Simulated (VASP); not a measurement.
# WSe (P6_3/mmc) in VASP: single point with PBEsol

Aim: the single point of WSe with PBEsol.

All numbers are computed with VASP 6.6.1; they aren't measurements. Logs are shortened: lines on timing, memory, paths and dates and some standing lists are left out, and cuts for length are marked.

**1. The cell of the first run**

Symmetry: P6_3/mmc, No. 194, hexagonal system. The conventional cell has a = 3.104 Å, b = 3.104 Å, c = 7.637 Å, α = 90.00°, β = 90.00°, γ = 120.00°. W (site symmetry -3m) has 6 Se at 2.62 Å and 6 W at 3.10 Å within 3.5 Å. Se (site symmetry -6m2) has 6 W at 2.62 Å and 6 Se at 3.10 Å within 3.5 Å.

**2. Single point, PBEsol, collinear spin**

File INCAR:

```
PREC = Accurate
ENCUT = 520
EDIFF = 1E-6
ISMEAR = 0
SIGMA = 0.1
LREAL = F
LASPH = T
NELM = 150
ALGO = Normal
ISIF = 2
LWAVE = F
LCHARG = T
ISPIN = 2
MAGMOM = 2.5 2.5 0 0
LORBIT = 11
LMAXMIX = 4
GGA = PS
LELF = T
LVHAR = T
NBANDS = 32
```

File KPOINTS:

```
regular mesh
0
Gamma
  18 18 6
```

File POSCAR:

```
WSe
1.0
    3.1036815592      0.0000000000      0.0000000000
   -1.5518407796      2.6878670756      0.0000000000
    0.0000000000      0.0000000000      7.6369321866
W Se
2 2
Direct
    0.0000000000      0.0000000000      0.0000000000
    0.0000000000      0.0000000000      0.5000000000
    0.3333333333      0.6666666667      0.2500000000
    0.6666666667      0.3333333333      0.7500000000
```

Potentials or basis: VASP PAW PBE potentials, release 64 (W_sv, Se).

On the command line:

```console
> cat potpaw_PBE.64/W_sv/POTCAR potpaw_PBE.64/Se/POTCAR > POTCAR
> mpirun -np 1 vasp_std > vasp.out
```

OUTCAR:

```text
PREC = Accurate
   ENCUT = 520
   EDIFF = 1E-6
   ISMEAR = 0
   LREAL = F
   LASPH = T
   NELM = 150
   ISIF = 2
   ISPIN = 2
   LORBIT = 11
   GGA = PS

 ion  position               nearest neighbor table
   1  0.000  0.000  0.000-   3 2.62   4 2.62   4 2.62   3 2.62   4 2.62   3 2.62
   2  0.000  0.000  0.500-   3 2.62   4 2.62   4 2.62   3 2.62   4 2.62   3 2.62
   3  0.333  0.667  0.250-   1 2.62   2 2.62   1 2.62   2 2.62   1 2.62   2 2.62
   4  0.667  0.333  0.750-   1 2.62   2 2.62   1 2.62   2 2.62   1 2.62   2 2.62

  LATTYP: Found a hexagonal cell.
 ALAT       =     3.1036815592
 C/A-ratio  =     2.4606042988

  Lattice vectors:

 A1 = (   3.1036815592,   0.0000000000,   0.0000000000)
 A2 = (  -1.5518407796,   2.6878670756,   0.0000000000)
 A3 = (   0.0000000000,   0.0000000000,   7.6369321866)

Analysis of symmetry for initial positions (statically):
=====================================================================
 Subroutine PRICEL returns:
 Original cell was already a primitive cell.

 Routine SETGRP: Setting up the symmetry group for a
 hexagonal supercell.

 Subroutine GETGRP returns: Found 24 space group operations
 (whereof 12 operations were pure point group operations)
 out of a pool of 24 trial point group operations.

The static configuration has the point symmetry D_3d.
 The point group associated with its full space group is D_6h.

Analysis of symmetry for dynamics (positions and initial velocities):
=====================================================================
 Subroutine PRICEL returns:
 Original cell was already a primitive cell.

 Routine SETGRP: Setting up the symmetry group for a
 hexagonal supercell.

 Subroutine GETGRP returns: Found 24 space group operations
 (whereof 12 operations were pure point group operations)
 out of a pool of 24 trial point group operations.

The dynamic configuration has the point symmetry D_3d.
 The point group associated with its full space group is D_6h.

Analysis of structural, dynamic, and magnetic symmetry:
=====================================================================
 Subroutine PRICEL returns:
 Original cell was already a primitive cell.

 Routine SETGRP: Setting up the symmetry group for a
 hexagonal supercell.

 Subroutine GETGRP returns: Found 24 space group operations
 (whereof 12 operations were pure point group operations)
 out of a pool of 24 trial point group operations.

The overall configuration has the point symmetry D_3d.
 The point group associated with its full space group is D_6h.

 Subroutine INISYM returns: Found 24 space group operations
 (whereof 12 operations are pure point group operations),
 and found     1 'primitive' translations

----------------------------------------------------------------------------------------

                                     Primitive cell

  volume of cell :      63.7095

  direct lattice vectors                    reciprocal lattice vectors
     3.103681559  0.000000000  0.000000000     0.322198003  0.186021104  0.000000000
    -1.551840780  2.687867076  0.000000000     0.000000000  0.372042207  0.000000000
     0.000000000  0.000000000  7.636932187     0.000000000  0.000000000  0.130942632

  length of vectors
     3.103681559  3.103681559  7.636932187     0.372042207  0.372042207  0.130942632

  position of ions in fractional coordinates (direct lattice)
     0.000000000  0.000000000  0.000000000
     0.000000000  0.000000000  0.500000000
     0.333333333  0.666666667  0.250000000
     0.666666667  0.333333333  0.750000000

  ion indices of the primitive-cell ions
   primitive index   ion index
                 1           1
                 2           2
                 3           3
                 4           4

----------------------------------------------------------------------------------------

 KPOINTS: regular mesh

Automatic generation of k-mesh.
 Grid dimensions read from file:
 generate k-points for:   18   18    6

 Generating k-lattice:

  Cartesian coordinates                     Fractional coordinates (reciprocal lattice)
     0.017899889  0.010334506  0.000000000     0.055555556 -0.000000000  0.000000000
     0.000000000  0.020669012  0.000000000     0.000000000  0.055555556  0.000000000
     0.000000000  0.000000000  0.021823772     0.000000000  0.000000000  0.166666667

  Length of vectors
     0.020669012  0.020669012  0.021823772

  Shift w.r.t. Gamma in fractional coordinates (k-lattice)
     0.000000000  0.000000000  0.000000000

 Subroutine IBZKPT returns following result:
 ===========================================

 Found    148 irreducible k-points:

 Following reciprocal coordinates:
            Coordinates               Weight
  0.000000  0.000000  0.000000      1.000000
  0.055556 -0.000000  0.000000      6.000000
  0.111111 -0.000000  0.000000      6.000000
  0.166667  0.000000  0.000000      6.000000
  0.222222  0.000000  0.000000      6.000000
  0.277778  0.000000  0.000000      6.000000
[... 16 lines left out ...]
  0.333333  0.111111  0.000000     12.000000
  0.388889  0.111111  0.000000     12.000000
 [... further k-points ...]
   k-points           NKPTS =    148   k-points in BZ     NKDIM =    148   number of bands    NBANDS=     32
   number of dos      NEDOS =    301   number of ions     NIONS =      4
   total plane-waves  NPLWV =  34560
   dimension x,y,z NGX =    24 NGY =   24 NGZ =   60
   dimension x,y,z NGXF=    48 NGYF=   48 NGZF=  120
   ions per type =               2   2
   NGX,Y,Z   is equivalent  to a cutoff of  12.86, 12.86, 13.06 a.u.
   NGXF,Y,Z  is equivalent  to a cutoff of  25.71, 25.71, 26.12 a.u.
 SYSTEM =  unknown system
   PREC   = accura    normal or accurate (medium, high low for compatibility)
   ISTART =      0    job   : 0-new  1-cont  2-samecut
   ICHARG =      2    charge: 1-file 2-atom 10-const
   ISPIN  =      2    spin polarized calculation?
   LNONCOLLINEAR =      F non collinear calculations
   LSORBIT =      F    spin-orbit coupling
   LASPH  =      T    aspherical Exc in radial PAW
   ENCUT  =  520.0 eV  38.22 Ry    6.18 a.u.   5.77  5.77 14.20*2*pi/ulx,y,z
   NELM   =    150;   NELMIN=  2; NELMDL= -5     # of ELM steps
   EDIFF  = 0.1E-05   stopping-criterion for ELM
   LREAL  =      F    real-space projection
   EDIFFG = 0.1E-04   stopping-criterion for IOM
   NSW    =      0    number of steps for IOM
   IBRION =     -1    ionic relax: 0-MD 1-quasi-New 2-CG
   NFREE  =      0    steps in history (QN), initial steepest desc. (CG)
   ISIF   =      2    stress and relaxation
   ISYM   =      2    0-nonsym 1-usesym 2-fastsym
   POTIM  = 0.5000    time-step for ionic-motion
   TEBEG  =    0.0;   TEEND  =   0.0 temperature during run
   PSTRESS=    0.0 pullay stress
   NELECT =      40.0000    total number of electrons
   NUPDOWN=      -1.0000    fix difference up-down
   EMIN   =  10.00;   EMAX   =-10.00  energy-range for DOS
   EFERMI =   0.00;   METHOD = LEGACY
   ISMEAR =     0;   SIGMA  =   0.10  broadening in eV -4-tet -1-fermi 0-gaus
   EFERMI_NEDOS =   21; number of points for ismear=-14 and -15
   IALGO  =     38    algorithm
   IMIX   =      4    mixing-type and parameters
     AMIX     =   0.40;   BMIX     =  1.00
     AMIX_MAG =   1.60;   BMIX_MAG =  1.00
  volume/ion in A,a.u.               =      15.93       107.48
  Fermi-wavevector in a.u.,A,eV,Ry     =   1.401824  2.649064 26.736957  1.965111
  Thomas-Fermi vector in A             =   2.524647
   LORBIT       =     11    0 simple, 1 ext, 2 COOP (PROOUT), +10 PAW based schemes
   GGA     = PS    functional components
   LHFCALC =     F    Hartree Fock is set to
   AEXX    =    0.0000 exact exchange contribution
   IVDW    =     0    specifies the selected vdW correction
   LEPSILON=     F    determine dielectric tensor
   LRPA    =     F    only Hartree local field effects (RPA)
 spin polarized calculation
 Gauss-broadening in eV      SIGMA  =   0.10
  energy-cutoff  :      520.00
  volume of cell :       63.71
 maximum number of plane-waves:      1736
 NGX is ok and might be reduce to    24

 number of electron      40.0000003 magnetization       0.0085711

 number of electron      40.0000003 magnetization      -0.0010107

 Free energy of the ion-electron system (eV)
  ---------------------------------------------------
  ext. energy  EPLUGINS =         0.00000000
  ---------------------------------------------------
  free energy    TOTEN  =       -33.63996689 eV

  energy without entropy =      -33.62392624  energy(sigma->0) =      -33.63194657

 E-fermi :  10.5110     XC(G=0): -12.7406

 val. band max:       10.5049629808   @ k =   0.3889   0.0000   0.1667
 cond. band min:      10.5238318937   @ k =   0.1111   0.0556   0.0000
 fundamental gap:      0.0188689129
 Fermi energy:        10.5109783455

 spin component 1

 k-point     1 :       0.0000    0.0000    0.0000
  band No.  band energies     occupation
      1     -63.9434      1.00000
      2     -63.9428      1.00000
      3     -28.3394      1.00000
      4     -28.2863      1.00000
      5     -27.9636      1.00000
      6     -27.9636      1.00000
[... 829 lines left out ...]
     31      17.8123      0.00000
     32      19.7228      0.00000

 [... further k-points ...]

 spin component 2

 k-point     1 :       0.0000    0.0000    0.0000
  band No.  band energies     occupation
      1     -63.9434      1.00000
      2     -63.9428      1.00000
      3     -28.3395      1.00000
      4     -28.2864      1.00000
      5     -27.9636      1.00000
      6     -27.9636      1.00000
[... 829 lines left out ...]
     31      17.8122      0.00000
     32      19.7226      0.00000

 [... further k-points ...]
[... 5 lines left out ...]
  --------------------------------------------------------------------------------------
  -------------------------------------------------------------------------------------
  Total        0.1964965      0.1964965      0.3207461     -0.0000000     -0.0000000      0.0000000
  in kB        4.9415308      4.9415308      8.0661835     -0.0000000     -0.0000000      0.0000000
  external PRESSURE =       5.9830817 kB  Pullay stress =       0.0000000 kB

 VOLUME and BASIS-vectors are now :
 -----------------------------------------------------------------------------
  energy-cutoff  :      520.00
  volume of cell :       63.71
      direct lattice vectors                 reciprocal lattice vectors
     3.103681559  0.000000000  0.000000000     0.322198003  0.186021104  0.000000000
    -1.551840780  2.687867076  0.000000000     0.000000000  0.372042207  0.000000000
     0.000000000  0.000000000  7.636932187     0.000000000  0.000000000  0.130942632

 POSITION                                       TOTAL-FORCE (eV/Angst)
 -----------------------------------------------------------------------------------
      0.00000      0.00000      0.00000         0.000000     -0.000000      0.000000
      0.00000      0.00000      3.81847         0.000000     -0.000000      0.000000
     -0.00000      1.79191      1.90923        -0.000000      0.000000     -0.000000
      1.55184      0.89596      5.72770         0.000000     -0.000000      0.000000
 -----------------------------------------------------------------------------------
    total drift:                               -0.000000      0.000000      0.000000

  FREE ENERGIE OF THE ION-ELECTRON SYSTEM (eV)
  ---------------------------------------------------
  free  energy   TOTEN  =       -33.6399668921 eV

  energy  without entropy=      -33.6239262422  energy(sigma->0) =      -33.63194657

 total charge

# of ion       s       p       d       tot
------------------------------------------
    1        2.301   6.207   3.498  12.006
    2        2.301   6.207   3.498  12.006
    3        1.446   2.360   0.148   3.954
    4        1.446   2.360   0.148   3.954
--------------------------------------------------
tot          7.494  17.133   7.293  31.920

 magnetization (x)

# of ion       s       p       d       tot
------------------------------------------
    1       -0.000  -0.000  -0.000  -0.000
    2       -0.000  -0.000  -0.000  -0.000
    3        0.000   0.000  -0.000   0.000
    4        0.000   0.000  -0.000   0.000
--------------------------------------------------
tot         -0.000  -0.000  -0.000  -0.000
```

It took 9.2 min on 1 thread of Oxide Virtual Turin-like, shared host; peak memory 0.48 GiB.

Results:

- Free energy: -33.6400 eV
- Pressure: 0.6 GPa
- Band gap on the k mesh: zero (filled and empty bands overlap)
- Net moment: 0.00 μB per cell
- Valence electrons inside the program's atomic spheres: W 12.01; Se 3.95

Caveat: the PAW data sets were made with another functional, which shifts forces and pressure a little; spin-orbit coupling is left out, which moves the levels of the heavy elements.
